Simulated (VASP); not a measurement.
Write the native input for VASP 6.6.1 that does the following.

```
Task                   : single point
Functional             : PBE
Potentials or basis    : VASP PAW PBE potentials, release 64 (H, As)
Cutoff                 : 500 eV
k mesh                 : 6 × 6 × 4
Occupations            : gaussian, width 0.1 eV
Spin                   : no spin polarisation
Dipole correction      : no
Further INCAR settings : ALGO = Normal; EDIFF = 1e-06; NBANDS = 18
```

The structure of AsH3 lies in POSCAR:

```
AsH3
1.0
    4.4590762372      0.0000000000      0.0000000000
   -2.2295381186      3.8616732989      0.0000000000
    0.0000000000      0.0000000000      7.7901162905
H As
6 2
Direct
    0.0000000000      0.0000000000      0.2500000000
    0.0000000000      0.0000000000      0.7500000000
    0.3333333333      0.6666666667      0.5833000000
    0.6666666667      0.3333333333      0.0833000000
    0.3333333333      0.6666666667      0.9167000000
    0.6666666667      0.3333333333      0.4167000000
    0.3333333333      0.6666666667      0.2500000000
    0.6666666667      0.3333333333      0.7500000000
```

The input as run:

INCAR

```
  PREC = Accurate
  ENCUT = 500
  EDIFF = 1E-6
  ISMEAR = 0
  SIGMA = 0.1
  LREAL = False
  LASPH = True
  NELM = 120
  ALGO = Normal
  ISIF = 2
  LWAVE = False
  LCHARG = False
  GGA = PE
  NBANDS = 18
  GGA_COMPAT = False
```

KPOINTS

```
Automatic mesh
0
Gamma
  6 6 4
```

Potentials or basis: VASP PAW PBE potentials, release 64 (H, As).

Launch:

```console
$ cat potpaw_PBE.64/H/POTCAR potpaw_PBE.64/As/POTCAR > POTCAR
$ mpirun -np 1 vasp_std > vasp.out
```

Results of the run:

```
Pressure               : -14.5 GPa
Largest force          : 0.610 eV/Å
Band gap on the k mesh : zero (bands 8 and 9 overlap by 0.69 eV)
```

Caveat: the cell stands under tension.

Wall time 46 s on 1 thread of Intel Xeon 8481C, with other jobs on the host, peak memory 0.27 GiB.
